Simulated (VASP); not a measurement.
# Pb (Im-3m) in VASP: a series of runs, part 2 of 2

VASP 6.6.1. Earlier steps stand in the parts before.

### Step 4. Single point, B3LYP

This run uses another cell than the first one, of 32.90 Å³/atom.

Contents of POSCAR:

```
Pb
1.0
   -2.0184862782      2.0184862782      2.0184862782
    2.0184862782     -2.0184862782      2.0184862782
    2.0184862782      2.0184862782     -2.0184862782
Pb
1
Direct
    0.0000000000      0.0000000000      0.0000000000
```

Contents of INCAR.step1:

```
PREC     = Accurate       # precision mode
ENCUT    = 400            # plane-wave cutoff, eV
EDIFF    = 1E-5           # SCF threshold, eV
ISMEAR   = -1             # smearing method
SIGMA    = 0.05           # smearing width, eV
LREAL    = False          # projectors in reciprocal space
LASPH    = True           # aspherical terms in the spheres
NELM     = 120            # most SCF steps
ALGO     = Normal         # electronic algorithm
ISIF     = 2              # what is computed and relaxed
LWAVE    = True           # write WAVECAR
LCHARG   = False          # write CHGCAR
GGA      = PE             # functional
NBANDS   = 13             # bands
GGA_COMPAT= False
```

Contents of INCAR.step2:

```
PREC     = Accurate       # precision mode
ENCUT    = 400            # plane-wave cutoff, eV
EDIFF    = 1E-6           # SCF threshold, eV
ISMEAR   = -1             # smearing method
SIGMA    = 0.05           # smearing width, eV
LREAL    = False          # projectors in reciprocal space
LASPH    = True           # aspherical terms in the spheres
NELM     = 120            # most SCF steps
ALGO     = Normal         # electronic algorithm
ISIF     = 2              # what is computed and relaxed
LWAVE    = False          # write WAVECAR
LCHARG   = False          # write CHGCAR
GGA      = B3             # functional
LHFCALC  = True           # exact exchange
AEXX     = 0.2            # exact-exchange fraction
AGGAX    = 0.72         
AGGAC    = 0.81         
ALDAC    = 0.19         
PRECFOCK = Normal       
ISTART   = 1            
NBANDS   = 13             # bands
GGA_COMPAT= False
```

Contents of KPOINTS:

```
Automatic mesh
0
Gamma
  5 5 5
```

Potentials or basis: VASP PAW PBE potentials, release 64 (Pb_d).

The run is started by

```
cat potpaw_PBE.64/Pb_d/POTCAR > POTCAR
cp INCAR.step1 INCAR
mpirun -np 1 vasp_std > vasp.out
cp INCAR.step2 INCAR
mpirun -np 1 vasp_std > vasp.out
```

OUTCAR:

```text
PREC = Accurate
   ENCUT = 400
   EDIFF = 1E-6
   ISMEAR = -1
   LREAL = False
   LASPH = True
   NELM = 120
   ISIF = 2
   GGA = B3
   LHFCALC = True
   AEXX = 0.2
   PRECFOCK = Normal
   ISTART = 1

 ion  position               nearest neighbor table
   1  0.000  0.000  0.000-

  LATTYP: Found a body centered cubic cell.
 ALAT       =     4.0369725564

  Lattice vectors:

 A1 = (  -2.0184862782,   2.0184862782,   2.0184862782)
 A2 = (   2.0184862782,  -2.0184862782,   2.0184862782)
 A3 = (   2.0184862782,   2.0184862782,  -2.0184862782)

Analysis of symmetry for initial positions (statically):
=====================================================================
 Subroutine PRICEL returns:
 Original cell was already a primitive cell.

 Routine SETGRP: Setting up the symmetry group for a
 body centered cubic supercell.

 Subroutine GETGRP returns: Found 48 space group operations
 (whereof 48 operations were pure point group operations)
 out of a pool of 48 trial point group operations.
[... 158 lines left out ...]
 Fermi energy:         6.6414024236

 k-point     1 :       0.0000    0.0000    0.0000
  band No.  band energies     occupation
      1     -12.2893      2.00000
      2     -12.2893      2.00000
      3     -12.2893      2.00000
      4     -12.0879      2.00000
      5     -12.0879      2.00000
      6      -6.0041      2.00000
      7      14.2911      0.00000
      8      14.2911      0.00000
      9      14.2911      0.00000
     10      18.6083      0.00000
     11      18.7530      0.00000
     12      18.7530      0.00000
     13      18.7530      0.00000
[... 130 lines left out ...]
  band No.  band energies     occupation
      1     -12.3039      2.00000
      2     -12.2826      2.00000
      3     -12.0333      2.00000
      4     -12.0333      2.00000
      5     -12.0223      2.00000
      6      -0.5772      2.00000
      7       5.7657      2.00000
      8       6.5215      1.83332
      9       6.5215      1.83330
     10      12.2699      0.00000
     11      14.0878      0.00000
     12      23.1652      0.00000
     13      24.3779      0.00000

------------------------ aborting loop because EDIFF is reached ----------------------------------------

  FORCE on cell =-STRESS in cart. coord.  units (eV):
  Direction    XX          YY          ZZ          XY          YZ          ZX
  --------------------------------------------------------------------------------------
  -------------------------------------------------------------------------------------
  Total        0.3351127      0.3351127      0.3351127      0.0000000      0.0000000      0.0000000
  in kB       16.3216524     16.3216524     16.3216524      0.0000000      0.0000000      0.0000000
  external PRESSURE =      16.3216524 kB  Pullay stress =       0.0000000 kB

 VOLUME and BASIS-vectors are now :
 -----------------------------------------------------------------------------
  energy-cutoff  :      400.00
  volume of cell :       32.90
      direct lattice vectors                 reciprocal lattice vectors
    -2.018486278  2.018486278  2.018486278     0.000000000  0.247710379  0.247710379
     2.018486278 -2.018486278  2.018486278     0.247710379  0.000000000  0.247710379
     2.018486278  2.018486278 -2.018486278     0.247710379  0.247710379  0.000000000

 POSITION                                       TOTAL-FORCE (eV/Angst)
 -----------------------------------------------------------------------------------
      0.00000      0.00000      0.00000         0.000000      0.000000     -0.000000
 -----------------------------------------------------------------------------------
    total drift:                               -0.000000      0.000000     -0.000000

  FREE ENERGIE OF THE ION-ELECTRON SYSTEM (eV)
  ---------------------------------------------------
  free  energy   TOTEN  =        -3.6691365560 eV

  energy  without entropy=       -3.6663809617  energy(sigma->0) =       -3.66775876
```

OUTCAR.step1:

```text
PREC = Accurate
   ENCUT = 400
   EDIFF = 1E-5
   ISMEAR = -1
   LREAL = False
[... 358 lines left out ...]

 POSITION                                       TOTAL-FORCE (eV/Angst)
 -----------------------------------------------------------------------------------
      0.00000      0.00000      0.00000         0.000000      0.000000      0.000000
 -----------------------------------------------------------------------------------
    total drift:                               -0.000000     -0.000000      0.000000

  FREE ENERGIE OF THE ION-ELECTRON SYSTEM (eV)
  ---------------------------------------------------
  free  energy   TOTEN  =        -3.4789593705 eV

  energy  without entropy=       -3.4629827983  energy(sigma->0) =       -3.47097108
```

It took 12 min on 1 thread of Intel Xeon 8259CL, shared host; peak memory 0.11 GiB.

Results:

```yaml
Free_energy: -3.6691 eV
Pressure: 1.6 GPa
Band_gap_on_the_k_mesh: zero (bands 7 and 8 overlap by 9.52 eV)
```

Caveat: the k points lie up to 0.44 Å⁻¹ apart, too coarse for converged energies and pressures of a metal; the PAW data sets were made with another functional, which shifts forces and pressure a little; spin-orbit coupling is left out, which moves the levels of the heavy elements.

### Step 5. Single point, HF

This run uses another cell than the first one, of 35.58 Å³/atom.

Contents of POSCAR:

```
Pb
1.0
   -2.0719740856      2.0719740856      2.0719740856
    2.0719740856     -2.0719740856      2.0719740856
    2.0719740856      2.0719740856     -2.0719740856
Pb
1
Direct
    0.0000000000      0.0000000000      0.0000000000
```

Contents of INCAR.step1:

```
PREC = Accurate
ENCUT = 450
EDIFF = 1E-5
ISMEAR = -1
SIGMA = 0.05
LREAL = False
LASPH = True
NELM = 300
ALGO = All
ISIF = 2
LWAVE = True
NBANDS = 13
GGA = PE
GGA_COMPAT = False
ISEARCH = 1
KPAR = 4
```

Contents of INCAR.step2:

```
PREC = Accurate
ENCUT = 450
EDIFF = 1E-6
ISMEAR = -1
SIGMA = 0.05
LREAL = False
LASPH = True
NELM = 300
ALGO = All
ISIF = 2
LWAVE = False
LCHARG = True
GGA = PE
LHFCALC = True
AEXX = 1.0
ALDAC = 0.0
AGGAC = 0.0
PRECFOCK = Normal
LVHAR = True
NBANDS = 13
ISTART = 1
GGA_COMPAT = False
ISEARCH = 1
KPAR = 4
```

Contents of KPOINTS:

```
regular mesh
0
Gamma
  5 5 5
```

Potentials or basis: VASP PAW PBE potentials, release 64 (Pb_d).

The run is started by

```
cat potpaw_PBE.64/Pb_d/POTCAR > POTCAR
cp INCAR.step1 INCAR
mpirun -np 4 vasp_std > vasp.out
cp INCAR.step2 INCAR
mpirun -np 4 vasp_std > vasp.out
```

OUTCAR:

```text
PREC = Accurate
   ENCUT = 450
   EDIFF = 1E-6
   ISMEAR = -1
   LREAL = False
   LASPH = True
   NELM = 300
   ISIF = 2
   GGA = PE
   LHFCALC = True
   AEXX = 1.0
   PRECFOCK = Normal
   ISTART = 1

 ion  position               nearest neighbor table
   1  0.000  0.000  0.000-

  LATTYP: Found a body centered cubic cell.
 ALAT       =     4.1439481712

  Lattice vectors:

 A1 = (  -2.0719740856,   2.0719740856,   2.0719740856)
 A2 = (   2.0719740856,  -2.0719740856,   2.0719740856)
 A3 = (   2.0719740856,   2.0719740856,  -2.0719740856)

Analysis of symmetry for initial positions (statically):
=====================================================================
 Subroutine PRICEL returns:
 Original cell was already a primitive cell.

 Routine SETGRP: Setting up the symmetry group for a
 body centered cubic supercell.

 Subroutine GETGRP returns: Found 48 space group operations
 (whereof 48 operations were pure point group operations)
 out of a pool of 48 trial point group operations.

The static configuration has the point symmetry O_h .

Analysis of symmetry for dynamics (positions and initial velocities):
=====================================================================
 Subroutine PRICEL returns:
 Original cell was already a primitive cell.

 Routine SETGRP: Setting up the symmetry group for a
 body centered cubic supercell.

 Subroutine GETGRP returns: Found 48 space group operations
 (whereof 48 operations were pure point group operations)
 out of a pool of 48 trial point group operations.

The dynamic configuration has the point symmetry O_h .

 Subroutine INISYM returns: Found 48 space group operations
 (whereof 48 operations are pure point group operations),
 and found     1 'primitive' translations

[... 109 lines left out ...]
   AEXX    =    1.0000 exact exchange contribution
   HFSCREEN=    0.0000 screening length (either q_TF or 0.3 A-1)
   HFSCREENC=   0.0000 screening length for correlation (either q_TF or 0.3 A-1)
   ENCUTFOCK=  -1.0 apply spherical cutoff to Coloumb kernel
   IVDW    =     0    specifies the selected vdW correction
   LEPSILON=     F    determine dielectric tensor
   LRPA    =     F    only Hartree local field effects (RPA)
 non-spin polarized calculation
  energy-cutoff  :      450.00
  volume of cell :       35.58
 maximum number of plane-waves:       778
 NGX is ok and might be reduce to    28
   NGX = 13   NGY = 13   NGZ = 13

 number of electron      14.0000004 magnetization

 Free energy of the ion-electron system (eV)
  ---------------------------------------------------
  ext. energy  EPLUGINS =         0.00000000
  ---------------------------------------------------
  free energy    TOTEN  =        -6.34747347 eV

  energy without entropy =       -6.34530983  energy(sigma->0) =       -6.34639165

 E-fermi :   6.1549     XC(G=0):   0.0000

 val. band max:        6.0666060418   @ k =  -0.4000   0.4000   0.4000
 cond. band min:       8.6237043286   @ k =   0.4000   0.2000  -0.0000
 fundamental gap:      2.5570982868
 Fermi energy:         6.1548724264

 k-point     1 :       0.0000    0.0000    0.0000
  band No.  band energies     occupation
      1     -19.4511      2.00000
      2     -19.4500      2.00000
      3     -19.4499      2.00000
      4     -19.2683      2.00000
      5     -19.2683      2.00000
      6     -10.6219      2.00000
      7      17.4392      0.00000
      8      17.4438      0.00000
      9      17.4484      0.00000
     10      21.1843      0.00000
     11      22.1351      0.00000
     12      22.1362      0.00000
     13      22.1382      0.00000
[... 130 lines left out ...]
  band No.  band energies     occupation
      1     -19.4694      2.00000
      2     -19.4523      2.00000
      3     -19.2187      2.00000
      4     -19.2178      2.00000
      5     -19.2048      2.00000
      6      -3.4752      2.00000
      7       4.6223      2.00000
      8       5.6195      1.99996
      9       6.0666      1.66671
     10      14.3000      0.00000
     11      16.4806      0.00000
     12      27.1371      0.00000
     13      27.8900      0.00000

------------------------ aborting loop because EDIFF is reached ----------------------------------------

  FORCE on cell =-STRESS in cart. coord.  units (eV):
  Direction    XX          YY          ZZ          XY          YZ          ZX
  --------------------------------------------------------------------------------------
  -------------------------------------------------------------------------------------
  Total       -0.0917858     -0.0917858     -0.0917858     -0.0000000      0.0000000      0.0000000
  in kB       -4.1330751     -4.1330751     -4.1330751     -0.0000000      0.0000000      0.0000000
  external PRESSURE =      -4.1330751 kB  Pullay stress =       0.0000000 kB

 VOLUME and BASIS-vectors are now :
 -----------------------------------------------------------------------------
  energy-cutoff  :      450.00
  volume of cell :       35.58
      direct lattice vectors                 reciprocal lattice vectors
    -2.071974086  2.071974086  2.071974086     0.000000000  0.241315759  0.241315759
     2.071974086 -2.071974086  2.071974086     0.241315759  0.000000000  0.241315759
     2.071974086  2.071974086 -2.071974086     0.241315759  0.241315759  0.000000000

 POSITION                                       TOTAL-FORCE (eV/Angst)
 -----------------------------------------------------------------------------------
      0.00000      0.00000      0.00000         0.000000      0.000000     -0.000000
 -----------------------------------------------------------------------------------
    total drift:                                0.000000      0.000000     -0.000000

  FREE ENERGIE OF THE ION-ELECTRON SYSTEM (eV)
  ---------------------------------------------------
  free  energy   TOTEN  =        -6.3474734678 eV

  energy  without entropy=       -6.3453098286  energy(sigma->0) =       -6.34639165
```

OSZICAR.step1:

```text
N       E                     dE             d eps       ncg     rms           ort
DAV:   1     0.105218378863E+03    0.10522E+03   -0.66691E+03   130   0.131E+03
DAV:   2     0.208047986932E+01   -0.10314E+03   -0.10060E+03   130   0.284E+02
DAV:   3    -0.331295416452E+01   -0.53934E+01   -0.53761E+01   130   0.731E+01
DAV:   4    -0.345706915606E+01   -0.14411E+00   -0.14404E+00   130   0.136E+01
DAV:   5    -0.346521509701E+01   -0.81459E-02   -0.81457E-02   130   0.294E+00
SDA:   6    -0.345295448989E+01    0.12261E-01   -0.81457E-02   130   0.406E-01   0.000E+00
CGA:   7    -0.345762943224E+01   -0.46749E-02   -0.46646E-02   130   0.349E-02  -0.171E-03
CGA:   8    -0.345913501553E+01   -0.15056E-02   -0.14977E-02   130   0.578E-03   0.334E-04
CGA:   9    -0.345935297784E+01   -0.21796E-03   -0.21740E-03   130   0.232E-03   0.358E-05
CGA:  10    -0.345942327945E+01   -0.70302E-04   -0.71260E-04   130   0.586E-04  -0.129E-04
CGA:  11    -0.345943380892E+01   -0.10529E-04   -0.10709E-04   130   0.126E-04   0.400E-05
CGA:  12    -0.345943877922E+01   -0.49703E-05   -0.50230E-05   130   0.314E-05  -0.381E-06
   1 F= -.34594388E+01 E0= -.34512497E+01  d E =-.163781E-01
```

Run time: 19 min. Hardware: 4 MPI ranks of Intel Xeon Platinum 8375C at 2.90GHz (Ice Lake), shared host; peak memory 0.15 GiB.

What came out:

```yaml
Free_energy: -6.3475 eV
Pressure: -0.4 GPa
Band_gap_on_the_k_mesh: zero (bands 7 and 8 overlap by 14.03 eV)
```

Caveat: the k points lie up to 0.43 Å⁻¹ apart, too coarse for converged energies and pressures of a metal; the PAW data sets were made with another functional, which shifts forces and pressure a little; spin-orbit coupling is left out, which moves the levels of the heavy elements.

### Step 6. The runs side by side

```csv
task,level,cell,cutoff (eV),share of exact exchange,screening parameter,second try,gap on the mesh (eV),pressure (GPa)
relaxation of cell and atoms,HSE06,"relaxed from a = 3.429 Å, angles 109.5°, 1 atom",600,0.25,0.2079 1/Å,-,none,0.0
single point,B3LYP,"a = 3.474 Å, angles 109.5°, 1 atom",400,0.2,-,-,none,2.5
single point,B3LYP,"a = 3.496 Å, angles 109.5°, 1 atom",400,0.2,-,-,none,1.6
single point,HF,"a = 3.589 Å, angles 109.5°, 1 atom",450,1,-,not_converged,none,-0.4
```

Alike in all rows: potentials or basis VASP PAW PBE potentials, release 64 (Pb_d); no spin polarisation; k mesh 5 × 5 × 5; smearing fermi-dirac 0.05 eV.

Caveats: all runs use coarse meshes; the PAW data sets were made with another functional, which shifts forces and pressure a little; spin-orbit coupling is left out, which moves the levels of the heavy elements.

Total energies depend on the potentials used, so only differences within one code and one set of settings carry meaning.

The gap in the log of VASP goes by the Fermi energy; the results here count the filled bands.